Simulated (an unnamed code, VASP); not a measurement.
# One calculation of KCl, two programs

The input POSCAR:

```
KCl
1.0
    3.5652625019      0.0000000000      0.0000000000
    0.0000000000      3.5652625019      0.0000000000
    0.0000000000      0.0000000000      3.8466665134
K Cl
1 1
Direct
    0.0000000000      0.0000000000      0.0000000000
    0.5000000000      0.5000000000      0.5000000000
```

File INCAR.step1:

```
SYSTEM = KCl
PREC = Accurate ; ENCUT = 520
EDIFF = 1E-5 ; ISMEAR = 0
SIGMA = 0.01 ; LREAL = .FALSE.
LASPH = .TRUE. ; NELM = 60
ALGO = Normal ; ISIF = 2
LWAVE = .TRUE. ; NBANDS = 15
GGA = PE ; KPAR = 4
```

Contents of INCAR.step2:

```
SYSTEM = KCl
PREC = Accurate ; ENCUT = 520
EDIFF = 1E-6 ; ISMEAR = 0
SIGMA = 0.01 ; LREAL = .FALSE.
LASPH = .TRUE. ; NELM = 60
ALGO = Normal ; ISIF = 2
LWAVE = .FALSE. ; LCHARG = .TRUE.
GGA = PE ; LHFCALC = .TRUE.
HFSCREEN = 0.2079 ; PRECFOCK = Normal
LVHAR = .TRUE. ; NBANDS = 15
ISTART = 1 ; KPAR = 4
```

KPOINTS

```
regular mesh
0
G
  6 6 6
  0 0 0
```

Input for the unnamed code:

```yaml
crystal:
  lattice:
    - [3.5652625019, 0.0, 0.0]
    - [0.0, 3.5652625019, 0.0]
    - [0.0, 0.0, 3.8466665134]
  atoms:
    - { symbol: K, position: [0.0, 0.0, 0.0] }
    - { symbol: Cl, position: [0.5, 0.5, 0.5] }
kpoints:
  mp_grid: { grid: [6, 6, 6] }
  band_path:
    path:
      - [0.0, 0.0, 0.0]
      - [0.0, 0.5, 0.0]
      - [0.5, 0.5, 0.0]
      - [0.5, 0.5, 0.5]
      - [0.0, 0.5, 0.5]
    npoints: 1
hamiltonian:
  xc: hse06
scf:
  occupations: { method: fixed }
  n_extra_bands: 4
output:
  forces: true
  stress: true
  eigenvalues: true
```

Change from the starting cell: epitaxial_xy strain -5.5%.

Alike in both runs: task single point; functional HSE06; k mesh 6 × 6 × 6; no spin polarisation.

|  | VASP | unnamed code |
| --- | --- | --- |
| version | VASP 6.6.1 | unnamed code |
| potentials or method | VASP PAW PBE potentials, release 64 (K_sv, Cl) | plane waves, PAW |
| plane-wave cutoff (eV) | 520 | 420 |
| occupations | gaussian, width 0.01 eV | fixed |
| valence electrons in the cell | 16 | 16 |

```csv
,VASP,unnamed code,unnamed code less VASP
gap on the k mesh at the Fermi level (eV),6.55,6.55,+0.001
pressure (GPa),3.3,3.3,-0.06
"traceless stress, the component that is largest in VASP (GPa)",-2.62,-2.64,-0.012
```

The unnamed code's warnings: stress exchange threshold loose, stress scf threshold loose.

Run times:

|  | unnamed code | VASP |
| --- | --- | --- |
| wall time | 34 s | not given |
| run on | 4 threads | 4 cores (one MPI rank each) |
| processor | not recorded | Intel Xeon Platinum 8559C (Emerald Rapids) |
| launch command | `dft run input.yaml --threads 4 --pin off --max-ram 3686MiB --backend cpu --events-out ev --progress --plain --runs-dir out` | `mpirun -np 4 vasp_std > vasp.out` |

Each time is that of a single run on a host shared with other jobs, which can slow it. A time includes anything else that the run computed. The unnamed code was a development build.
